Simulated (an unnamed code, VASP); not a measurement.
AsRu2I: VASP beside the unnamed code

POSCAR

```
AsRu2I
1.0
    2.0116780000      3.4843260000      0.0000000000
   -2.0116780000      3.4843260000      0.0000000000
   -2.0116780000      1.1614390000      6.7986220000
As I Ru
1 1 2
Direct
    0.5000000000      0.0000000000      0.5000000000
    0.0000000000      0.0000000000      0.0000000000
    0.2313000000      0.5374000000      0.6939000000
    0.7687000000      0.4626000000      0.3061000000
```

Contents of INCAR.step1:

```
  PREC = Accurate
  ENCUT = 550
  ISMEAR = 1
  SIGMA = 0.005
  LREAL = F
  LASPH = T
  NELM = 200
  LMAXMIX = 4
  LDAU = T
  LDAUTYPE = 2
  LDAUL = -1 -1 2
  LDAUU = 0 0 3
  LDAUJ = 0 0 0
  NBANDS = 28
  GGA = PE
  ALGO = Normal
  EDIFF = 1E-5
  LWAVE = T
  LCHARG = F
  GGA_COMPAT = F
```

Contents of INCAR.step2:

```
  PREC = Accurate
  ENCUT = 550
  EDIFF = 1E-6
  ISMEAR = 1
  SIGMA = 0.005
  LREAL = F
  LASPH = T
  NELM = 200
  ALGO = Normal
  ISIF = 2
  LWAVE = F
  LCHARG = F
  LMAXMIX = 4
  LDAU = T
  LDAUTYPE = 2
  LDAUL = -1 -1 2
  LDAUU = 0 0 3
  LDAUJ = 0 0 0
  LDAUPRINT = 1
  METAGGA = R2SCAN
  LMIXTAU = T
  NBANDS = 28
  ISTART = 1
  GGA_COMPAT = F
```

Contents of KPOINTS:

```
regular mesh
0
Gamma
  6 6 6
```

Input for the unnamed code:

```yaml
crystal:
  lattice:
    - [2.011678, 3.484326, 0.0]
    - [-2.011678, 3.484326, 0.0]
    - [-2.011678, 1.161439, 6.798622]
  atoms:
    - { symbol: As, position: [0.5, 0.0, 0.5] }
    - { symbol: I, position: [0.0, 0.0, 0.0] }
    - { symbol: Ru, position: [0.2313, 0.5374, 0.6939] }
    - { symbol: Ru, position: [0.7687, 0.4626, 0.3061] }
  symmetry: { tolerance: 0.0003 }
kpoints:
  mp_grid: { grid: [6, 6, 6], shift: [0, 0, 0] }
magnetization:
  spin_polarized: false
scf:
  occupations: { method: cold, width: 0.005 }
  n_extra_bands: 16
hamiltonian:
  pseudopotentials: { kind: paw }
  xc: r2scan
  hubbard: { sites: [{ species: Ru, l: d, u_eff: 3.0 }], double_counting: fll }
basis:
  ecutwfc: 500
output:
  forces: true
  stress: true
  eigenvalues: true
```

Alike in both runs: task single point; functional r2SCAN; k mesh 6 × 6 × 6; no spin polarisation; Hubbard terms Ru d U = 3.0 eV.

```csv
,VASP,unnamed code
version,VASP 6.6.1,unnamed code
potentials or method,"VASP PAW PBE potentials, release 64 (As, I, Ru_pv)",PAW plane waves
plane-wave cutoff (eV),550,500
occupations,"methfessel-paxton of order 1, width 0.005 eV","cold, width 0.005 eV"
valence electrons in the cell,40,64
```

VASP gave:

```
pressure (GPa)                                                : -13.1
traceless stress, the component that is largest in VASP (GPa) : 0.13
rms of the force components (eV/Å)                            : 0.101
```

Which values does the unnamed code return?

Pressure (GPa): -13.5; traceless stress, the component that is largest in VASP (GPa): 0.24; rms of the force components (eV/Å): 0.037.

VASP's potentials were made for PBE, not for r2SCAN. The programs project onto different local orbitals, so the same U acts differently, and such runs can settle in different states. Atom by atom the forces differ by 0.064 eV/Å (rms over components). VASP's potentials hold 40 valence electrons a cell and the unnamed code's 64, so a difference there can come from the potentials and not from the codes. The unnamed code's warnings: filled band counts differ across k points, structure snapped to symmetry.

Neither program's run includes spin-orbit coupling.

Time and hardware:

- unnamed code: 16 s of wall time on 1 thread of an AMD EPYC 9R14 (Zen 4), started by `dft run input.yaml --threads 1 --pin off --max-ram 2560MiB --backend cpu --events-out ev --progress --plain --runs-dir out`.

Each run was timed once on a host shared with other jobs, which can slow it. A run may also have computed things that aren't shown. The unnamed code was a development build. These times show the scale of the cost.
